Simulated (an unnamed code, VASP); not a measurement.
Two plane-wave programs on NaCl

```
Na Cl
1.0
     0.00000    2.92544    2.92544
     2.92544    0.00000    2.92544
     2.92544    2.92544    0.00000
Na Cl
1 1
Direct
  0.00000 0.00000 0.00000
  0.50000 0.50000 0.50000
```

Alike in both runs: task single point; functional PBE; k mesh 5 × 5 × 5; occupations fermi-dirac, width 0.0385 eV; no spin polarisation.

|  | VASP | unnamed code |
| --- | --- | --- |
| version | VASP 6.6.1 | unnamed code |
| potentials or method | VASP PAW PBE potentials, release 64 (Na_pv, Cl) | PAW plane waves |
| plane-wave cutoff (eV) | 500 | 420 |
| valence electrons in the cell | 14 | 16 |

|  | VASP | unnamed code | unnamed code less VASP |
| --- | --- | --- | --- |
| gap on the k mesh at the Fermi level (eV) | 4.71 | 4.71 | +0.001 |
| pressure (GPa) | -1.6 | -1.6 | +0.05 |

The functional is the same, so the differences come from potentials, cutoffs and numerics. VASP's potentials hold 14 valence electrons a cell and the unnamed code's 16, so a difference there can come from the potentials and not from the codes.

Cost of the runs:

- unnamed code: 0.57 s of wall time on 1 thread of an Arm Neoverse V2, started by `dft run input.yaml --threads 1 --pin off --max-ram 2560MiB --backend cpu --events-out ev --progress --plain --runs-dir out`.

Each time is that of a single run on a shared host, so it is rough. A time includes anything else that the run computed. The unnamed code was a development build.
